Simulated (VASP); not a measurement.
# Al2SiF2 (R3m) in VASP: single point with PBE

Aim: the single point of Al2SiF2 with PBE.

Program: VASP 6.6.1. These are calculated values, not measurements. Logs are shortened: lines on timing, memory, paths and dates and some standing lists are left out, and cuts for length are marked.

### 1 The cell of the first run

It takes space group R3m (No. 160, trigonal). Conventional cell: a = 4.726 Å, b = 4.726 Å, c = 12.204 Å, α = 90.00°, β = 90.00°, γ = 120.00°. Al (site symmetry 3m) has 2 F at 1.88 to 2.37 Å within 2.5 Å. Within 2.4 Å of Al (site symmetry 3m) lie 1 F at 1.80 Å. Within 2.3 Å of Si (site symmetry 3m) lie 1 F at 1.71 Å. F (site symmetry 3m) has 1 Si at 1.71 Å and 1 Al at 2.37 Å within 2.4 Å. Within 2.4 Å of F (site symmetry 3m) lie 2 Al at 1.80 to 1.88 Å.

The cell was generated, and may not be a known phase.

### 2 Single point, PBE

Input file INCAR:

```
SYSTEM = Al2SiF2
  PREC = Accurate
  ENCUT = 600
  EDIFF = 1E-6
  ISMEAR = 0
  SIGMA = 0.1
  LREAL = .False.
  LASPH = .True.
  NELM = 120
  ALGO = Normal
  ISIF = 2
  LWAVE = .False.
  LCHARG = .False.
  GGA = PE
  NBANDS = 20
  GGA_COMPAT = .False.
```

Input file KPOINTS:

```
regular mesh
0
Gamma
  6 6 6
  0 0 0
```

Input file POSCAR:

```
Al2SiF2
1.0
    2.3629878717      1.3642716838      4.0681662688
   -2.3629878717      1.3642716838      4.0681662688
    0.0000000000     -2.7285433676      4.0681662688
Al Si F
2 1 2
Direct
    0.5762825131      0.5762825131      0.5762825131
    0.8777666653      0.8777666653      0.8777666653
    0.2420592611      0.2420592611      0.2420592611
    0.3822247730      0.3822247730      0.3822247730
    0.7303443274      0.7303443274      0.7303443274
```

Potentials or basis: VASP PAW PBE potentials, release 64 (Al, Si, F).

Run with:

```sh
$ cat potpaw_PBE.64/Al/POTCAR potpaw_PBE.64/Si/POTCAR potpaw_PBE.64/F/POTCAR > POTCAR
$ mpirun -np 1 vasp_std > vasp.out
```

OUTCAR:

```text
SYSTEM = Al2SiF2
   PREC = Accurate
   ENCUT = 600
   EDIFF = 1E-6
   ISMEAR = 0
   LREAL = .False.
   LASPH = .True.
   NELM = 120
   ISIF = 2
   GGA = PE

 ion  position               nearest neighbor table
   1  0.576  0.576  0.576-   5 1.88   4 2.37   3 2.73   3 2.73   3 2.73   2 2.76   2 2.76   2 2.76

   2  0.878  0.878  0.878-   5 1.80   3 2.75   3 2.75   3 2.75   1 2.76   1 2.76   1 2.76
   3  0.242  0.242  0.242-   4 1.71   1 2.73   1 2.73   1 2.73   2 2.75   2 2.75   2 2.75
   4  0.382  0.382  0.382-   3 1.71   1 2.37
   5  0.730  0.730  0.730-   2 1.80   1 1.88

  LATTYP: Found a trigonal (rhomboedric) cell.
 ALAT       =     4.8984615646
 COS(alpha) =     0.5345922924

  Lattice vectors:

 A1 = (   2.3629878717,   1.3642716838,   4.0681662688)
 A2 = (  -2.3629878717,   1.3642716838,   4.0681662688)
 A3 = (   0.0000000000,  -2.7285433676,   4.0681662688)

Analysis of symmetry for initial positions (statically):
=====================================================================
 Subroutine PRICEL returns:
 Original cell was already a primitive cell.

 Routine SETGRP: Setting up the symmetry group for a
 trigonal (rhombohedral) supercell.

 Subroutine GETGRP returns: Found  6 space group operations
 (whereof  6 operations were pure point group operations)
 out of a pool of 12 trial point group operations.

The static configuration has the point symmetry C_3v.

Analysis of symmetry for dynamics (positions and initial velocities):
=====================================================================
 Subroutine PRICEL returns:
 Original cell was already a primitive cell.

 Routine SETGRP: Setting up the symmetry group for a
 trigonal (rhombohedral) supercell.

 Subroutine GETGRP returns: Found  6 space group operations
 (whereof  6 operations were pure point group operations)
 out of a pool of 12 trial point group operations.

The dynamic configuration has the point symmetry C_3v.

 Subroutine INISYM returns: Found  6 space group operations
 (whereof  6 operations are pure point group operations),
 and found     1 'primitive' translations

----------------------------------------------------------------------------------------

                                     Primitive cell

  volume of cell :      78.6887

  direct lattice vectors                    reciprocal lattice vectors
     2.362987872  1.364271684  4.068166269     0.211596516  0.122165305  0.081936998
    -2.362987872  1.364271684  4.068166269    -0.211596516  0.122165305  0.081936998
     0.000000000 -2.728543368  4.068166269     0.000000000 -0.244330610  0.081936998

  length of vectors
     4.898461565  4.898461565  4.898461565     0.257703549  0.257703549  0.257703549

  position of ions in fractional coordinates (direct lattice)
     0.576282513  0.576282513  0.576282513
     0.877766665  0.877766665  0.877766665
     0.242059261  0.242059261  0.242059261
     0.382224773  0.382224773  0.382224773
     0.730344327  0.730344327  0.730344327

  ion indices of the primitive-cell ions
   primitive index   ion index
                 1           1
                 2           2
                 3           3
                 4           4
                 5           5

----------------------------------------------------------------------------------------

 KPOINTS: regular mesh

Automatic generation of k-mesh.
 Grid dimensions read from file:
 generate k-points for:    6    6    6

 Generating k-lattice:

  Cartesian coordinates                     Fractional coordinates (reciprocal lattice)
     0.035266086  0.020360884  0.013656166     0.166666667  0.000000000  0.000000000
    -0.035266086  0.020360884  0.013656166     0.000000000  0.166666667  0.000000000
     0.000000000 -0.040721768  0.013656166     0.000000000  0.000000000  0.166666667

  Length of vectors
     0.042950591  0.042950591  0.042950591

  Shift w.r.t. Gamma in fractional coordinates (k-lattice)
     0.000000000  0.000000000  0.000000000

 Subroutine IBZKPT returns following result:
 ===========================================

 Found     32 irreducible k-points:

 Following reciprocal coordinates:
            Coordinates               Weight
  0.000000  0.000000  0.000000      1.000000
  0.166667  0.000000  0.000000      6.000000
  0.333333  0.000000  0.000000      6.000000
  0.500000 -0.000000  0.000000      3.000000
  0.166667  0.166667  0.000000      6.000000
  0.333333  0.166667  0.000000     12.000000
[... 16 lines left out ...]
  0.500000  0.500000  0.166667      6.000000
 -0.333333  0.500000  0.166667     12.000000
 [... further k-points ...]
   k-points           NKPTS =     32   k-points in BZ     NKDIM =     32   number of bands    NBANDS=     20
   number of dos      NEDOS =    301   number of ions     NIONS =      5
   total plane-waves  NPLWV =  64000
   dimension x,y,z NGX =    40 NGY =   40 NGZ =   40
   dimension x,y,z NGXF=    80 NGYF=   80 NGZF=   80
   ions per type =               2   1   2
   NGX,Y,Z   is equivalent  to a cutoff of  13.58, 13.58, 13.58 a.u.
   NGXF,Y,Z  is equivalent  to a cutoff of  27.15, 27.15, 27.15 a.u.
 SYSTEM =  Al2SiF2
   PREC   = accura    normal or accurate (medium, high low for compatibility)
   ISTART =      0    job   : 0-new  1-cont  2-samecut
   ICHARG =      2    charge: 1-file 2-atom 10-const
   ISPIN  =      1    spin polarized calculation?
   LNONCOLLINEAR =      F non collinear calculations
   LSORBIT =      F    spin-orbit coupling
   LASPH  =      T    aspherical Exc in radial PAW
   ENCUT  =  600.0 eV  44.10 Ry    6.64 a.u.   9.78  9.78  9.78*2*pi/ulx,y,z
   NELM   =    120;   NELMIN=  2; NELMDL= -5     # of ELM steps
   EDIFF  = 0.1E-05   stopping-criterion for ELM
   LREAL  =      F    real-space projection
   EDIFFG = 0.1E-04   stopping-criterion for IOM
   NSW    =      0    number of steps for IOM
   IBRION =     -1    ionic relax: 0-MD 1-quasi-New 2-CG
   NFREE  =      0    steps in history (QN), initial steepest desc. (CG)
   ISIF   =      2    stress and relaxation
   ISYM   =      2    0-nonsym 1-usesym 2-fastsym
   POTIM  = 0.5000    time-step for ionic-motion
   TEBEG  =    0.0;   TEEND  =   0.0 temperature during run
   PSTRESS=    0.0 pullay stress
   NELECT =      24.0000    total number of electrons
   NUPDOWN=      -1.0000    fix difference up-down
   EMIN   =  10.00;   EMAX   =-10.00  energy-range for DOS
   EFERMI =   0.00;   METHOD = LEGACY
   ISMEAR =     0;   SIGMA  =   0.10  broadening in eV -4-tet -1-fermi 0-gaus
   EFERMI_NEDOS =   21; number of points for ismear=-14 and -15
   IALGO  =     38    algorithm
   IMIX   =      4    mixing-type and parameters
     AMIX     =   0.40;   BMIX     =  1.00
     AMIX_MAG =   1.60;   BMIX_MAG =  1.00
  volume/ion in A,a.u.               =      15.74       106.20
  Fermi-wavevector in a.u.,A,eV,Ry     =   1.101982  2.082444 16.522428  1.214364
  Thomas-Fermi vector in A             =   2.238418
   LORBIT       =      0    0 simple, 1 ext, 2 COOP (PROOUT), +10 PAW based schemes
   GGA     = PE    functional components
   LHFCALC =     F    Hartree Fock is set to
   AEXX    =    0.0000 exact exchange contribution
   IVDW    =     0    specifies the selected vdW correction
   LEPSILON=     F    determine dielectric tensor
   LRPA    =     F    only Hartree local field effects (RPA)
 non-spin polarized calculation
 Gauss-broadening in eV      SIGMA  =   0.10
  energy-cutoff  :      600.00
  volume of cell :       78.69
 maximum number of plane-waves:      2650
   NGX = 19   NGY = 19   NGZ = 19

 number of electron      24.0000006 magnetization

 Free energy of the ion-electron system (eV)
  ---------------------------------------------------
  ext. energy  EPLUGINS =         0.00000000
  ---------------------------------------------------
  free energy    TOTEN  =       -22.95294747 eV

  energy without entropy =      -22.94351648  energy(sigma->0) =      -22.94823198

 E-fermi :   5.3619     XC(G=0):  -9.3902

 val. band max:        5.3447852827   @ k =   0.5000   0.1667   0.0000
 cond. band min:       5.5715471807   @ k =  -0.3333   0.5000   0.3333
 fundamental gap:      0.2267618979
 Fermi energy:         5.3618779234

 k-point     1 :       0.0000    0.0000    0.0000
  band No.  band energies     occupation
      1     -20.7571      2.00000
      2     -20.2978      2.00000
      3      -4.5631      2.00000
      4      -4.0284      2.00000
      5      -3.0756      2.00000
      6      -2.0575      2.00000
[... 12 lines left out ...]
     19      12.5985      0.00000
     20      14.0494      0.00000

 k-point     2 :       0.1667    0.0000    0.0000
  band No.  band energies     occupation
      1     -20.7355      2.00000
      2     -20.3188      2.00000
      3      -4.6041      2.00000
      4      -3.9862      2.00000
      5      -2.9631      2.00000
      6      -2.0897      2.00000
[... 12 lines left out ...]
     19      12.2488      0.00000
     20      12.9447      0.00000

 k-point     3 :       0.3333    0.0000    0.0000
  band No.  band energies     occupation
      1     -20.6838      2.00000
      2     -20.3693      2.00000
      3      -4.6156      2.00000
      4      -4.0227      2.00000
      5      -2.6628      2.00000
      6      -2.1453      2.00000
[... 12 lines left out ...]
     19      12.0522      0.00000
     20      13.0032      0.00000

 k-point     4 :       0.5000   -0.0000    0.0000
  band No.  band energies     occupation
      1     -20.6504      2.00000
      2     -20.4022      2.00000
      3      -4.5924      2.00000
      4      -4.0810      2.00000
      5      -2.5157      2.00000
      6      -2.1695      2.00000
[... 429 lines left out ...]
 k-point    23 :       0.5000    0.5000    0.1667
  band No.  band energies     occupation
      1     -20.6732      2.00000
      2     -20.3721      2.00000
      3      -5.3016      2.00000
      4      -3.9961      2.00000
      5      -2.4034      2.00000
      6      -2.1116      2.00000
[... 12 lines left out ...]
     19      13.0523      0.00000
     20      13.2331      0.00000

 k-point    24 :      -0.3333    0.5000    0.1667
  band No.  band energies     occupation
      1     -20.6440      2.00000
      2     -20.4033      2.00000
      3      -5.0100      2.00000
      4      -4.1335      2.00000
      5      -2.5546      2.00000
      6      -2.0982      2.00000
[... 12 lines left out ...]
     19      13.3567      0.00000
     20      13.9072      0.00000

 [... further k-points ...]
[... 5 lines left out ...]
  --------------------------------------------------------------------------------------
  -------------------------------------------------------------------------------------
  Total        0.5051491      0.5051491      0.3527311      0.0000000      0.0000000      0.0000000
  in kB       10.2853206     10.2853206      7.1819439      0.0000000      0.0000000      0.0000000
  external PRESSURE =       9.2508617 kB  Pullay stress =       0.0000000 kB

 VOLUME and BASIS-vectors are now :
 -----------------------------------------------------------------------------
  energy-cutoff  :      600.00
  volume of cell :       78.69
      direct lattice vectors                 reciprocal lattice vectors
     2.362987872  1.364271684  4.068166269     0.211596516  0.122165305  0.081936998
    -2.362987872  1.364271684  4.068166269    -0.211596516  0.122165305  0.081936998
     0.000000000 -2.728543368  4.068166269     0.000000000 -0.244330610  0.081936998

 POSITION                                       TOTAL-FORCE (eV/Angst)
 -----------------------------------------------------------------------------------
      0.00000      0.00000      7.03324         0.000000      0.000000      0.129523
      0.00000      0.00000     10.71270         0.000000      0.000000      0.221725
      0.00000      0.00000      2.95421         0.000000      0.000000     -0.490681
      0.00000      0.00000      4.66486         0.000000     -0.000000      0.081741
      0.00000      0.00000      8.91349         0.000000     -0.000000      0.057692
 -----------------------------------------------------------------------------------
    total drift:                                0.000000     -0.000000      0.000393

  FREE ENERGIE OF THE ION-ELECTRON SYSTEM (eV)
  ---------------------------------------------------
  free  energy   TOTEN  =       -22.9529474702 eV

  energy  without entropy=      -22.9435164846  energy(sigma->0) =      -22.94823198
```

It took 74 s on 1 thread of Intel Xeon 8481C, shared host; peak memory 0.26 GiB.

Results:

```yaml
Free_energy: -22.9529 eV
Pressure: 0.9 GPa
Largest_force: 0.491 eV/Å
Band_gap_on_the_k_mesh: zero (bands 12 and 13 overlap by 1.87 eV)
```

Forces in eV/Å, atoms in the order of the input:
```
Al   0.000  0.000  0.130
Al   0.000  0.000  0.222
Si   0.000  0.000 -0.491
F    0.000  0.000  0.082
F    0.000  0.000  0.058
```

The gap in the log of VASP goes by the Fermi energy; the results here count the filled bands.